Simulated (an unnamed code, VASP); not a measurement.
## TiP2O2 in VASP and in the unnamed code

The input INCAR:

```
SYSTEM = TiP2O2
ALGO = Normal
EDIFF = 1E-6
ENCUT = 520
GGA = PE
ISIF = 2
ISMEAR = 0
ISPIN = 2
IVDW = 12
LASPH = .True.
LCHARG = .True.
LELF = .True.
LMAXMIX = 4
LORBIT = 11
LREAL = .False.
LVHAR = .True.
LWAVE = .False.
MAGMOM = 1 0 0 0 0
NBANDS = 29
NELM = 150
PREC = Accurate
SIGMA = 0.1
```

The input KPOINTS:

```
k-points
0
Gamma
  6 6 2
  0 0 0
```

File POSCAR:

```
TiP2O2
1.0
    3.4411995000      0.0000000000      0.0000000000
   -1.7205997500      2.9801661900      0.0000000000
    0.0000000000      0.0000000000     11.4709756100
Ti P O
1 2 2
Direct
    0.0000000000      0.0000000000      0.5000000000
    0.3333333300      0.6666666700      0.9967136100
    0.6666666700      0.3333333300      0.0032863900
    0.0000000000      0.0000000000      0.2961995700
    0.0000000000      0.0000000000      0.7038004300
```

Input for the unnamed code:

```yaml
crystal:
  lattice:
    - [3.4411995, 0.0, 0.0]
    - [-1.72059975, 2.98016619, 0.0]
    - [0.0, 0.0, 11.47097561]
  atoms:
    - { symbol: Ti, position: [0.0, 0.0, 0.5], spin: 1.0 }
    - { symbol: P, position: [0.33333333, 0.66666667, 0.99671361] }
    - { symbol: P, position: [0.66666667, 0.33333333, 0.00328639] }
    - { symbol: O, position: [0.0, 0.0, 0.29619957] }
    - { symbol: O, position: [0.0, 0.0, 0.70380043] }
basis:
  ecutwfc: 420
kpoints:
  mp_grid: { grid: [6, 6, 2] }
hamiltonian:
  xc: pbe
  dispersion: d3bj
scf:
  occupations: { method: gaussian, width: 0.1 }
  lower_state_search: "off"
output:
  forces: true
  stress: true
  eigenvalues: true
  populations: true
magnetization:
  spin_polarized: true
```

Alike in both runs: task single point; functional PBE; dispersion D3(BJ); k mesh 6 × 6 × 2; occupations gaussian, width 0.1 eV; collinear spin.

|  | VASP | unnamed code |
| --- | --- | --- |
| version | VASP 6.6.1 | unnamed code |
| potentials or method | VASP PAW PBE potentials, release 64 (Ti_sv, P, O) | scalar-relativistic, plane waves, PAW |
| plane-wave cutoff (eV) | 520 | 420 |
| valence electrons in the cell | 34 | 34 |

```csv
,VASP,unnamed code,unnamed code less VASP
gap on the k mesh at the Fermi level (eV),none,none,-
pressure (GPa),-6.0,-3.9,+2.09
"traceless stress, the component that is largest in VASP (GPa)",-25.82,-22.42,+3.395
rms of the force components (eV/Å),1.554,1.318,-0.2355
net moment per atom (μB),0.03,0.19,+0.158
size of the moment on the site where the two differ most (μB),0.00,1.07,+1.070
```

The net moments are unlike, so the other rows may belong to different states. Site moments also hang on the region over which each program counts them. Atom by atom the forces differ by 0.238 eV/Å (rms over components). A gap of «none» marks a metal or a gap that the smearing closes.

Time and hardware:

|  | VASP | unnamed code |
| --- | --- | --- |
| wall time | not given | 22 s |
| run on | 1 core | 1 thread |
| processor | Intel Xeon Platinum 8259CL (Skylake/Cascade Lake) | Intel Xeon at 2.5 GHz (Skylake/Cascade Lake) |
| launch command | `mpirun -np 1 vasp_std > vasp.out` | `dft run input.yaml --threads 1 --pin off --max-ram 2560MiB --backend cpu --events-out ev --progress --plain --runs-dir out` |

Each run was timed once on a host shared with other jobs, which can slow it. A run may also have computed things that aren't shown. The unnamed code was a development build. These times show the scale of the cost.
